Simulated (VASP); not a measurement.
ScAl2P3, 6 atoms in the cell. The structure is tetragonal, space group P4mm (No. 99). Conventional cell: a = 3.675 Å, b = 3.675 Å, c = 8.384 Å, α = 90.00°, β = 90.00°, γ = 90.00°. Sc (site symmetry 4mm) has 5 P at 2.61 to 2.64 Å and 5 Al at 3.27 to 3.50 Å within 3.5 Å. Within 3.0 Å of Al (site symmetry 4mm) lie 5 P at 2.28 to 2.43 Å. Within 3.5 Å of Al (site symmetry 4mm) lie 4 P at 2.67 Å and 4 Sc at 3.27 Å. P (site symmetry 4mm) has 5 Al at 2.28 to 2.67 Å and 1 Sc at 2.61 Å within 3.0 Å. P (site symmetry 2mm) has 2 Al at 2.43 Å and 4 P at 2.60 Å and 2 Sc at 2.64 Å within 3.2 Å. The cell was generated, and may not be a known phase.

```yaml
Program: VASP 6.6.1
Task: relaxation of cell and atoms
Functional: PBE
Potentials_or_basis: VASP PAW PBE potentials, release 64 (Sc_sv, Al, P)
Cutoff: 600 eV
k_mesh: 10 × 10 × 6
Occupations: gaussian, width 0.1 eV
Spin: no spin polarisation
Dipole_correction: no
Further_INCAR_settings: ALGO = Normal; EDIFF = 1e-06; IBRION = 2; EDIFFG = -0.01; NSW = 100; ISIF = 3
```

Potentials or basis: VASP PAW PBE potentials, release 64 (Sc_sv, Al, P).

Launch:

```console
$ cat potpaw_PBE.64/Sc_sv/POTCAR potpaw_PBE.64/Al/POTCAR potpaw_PBE.64/P/POTCAR > POTCAR
$ mpirun -np 1 vasp_std > vasp.out
```

Hardware: 1 thread of Intel(R) Xeon(R) Platinum 8375C CPU @ 2.90GHz (Ice Lake), with other jobs on the host.

Q: Estimate the wall time of this run.

A: Run time: 15 min on 1 thread of Intel(R) Xeon(R) Platinum 8375C CPU @ 2.90GHz (Ice Lake) (shared host), peak memory 0.41 GiB. Counts: scf iterations 54, k points 84, ion steps 9.
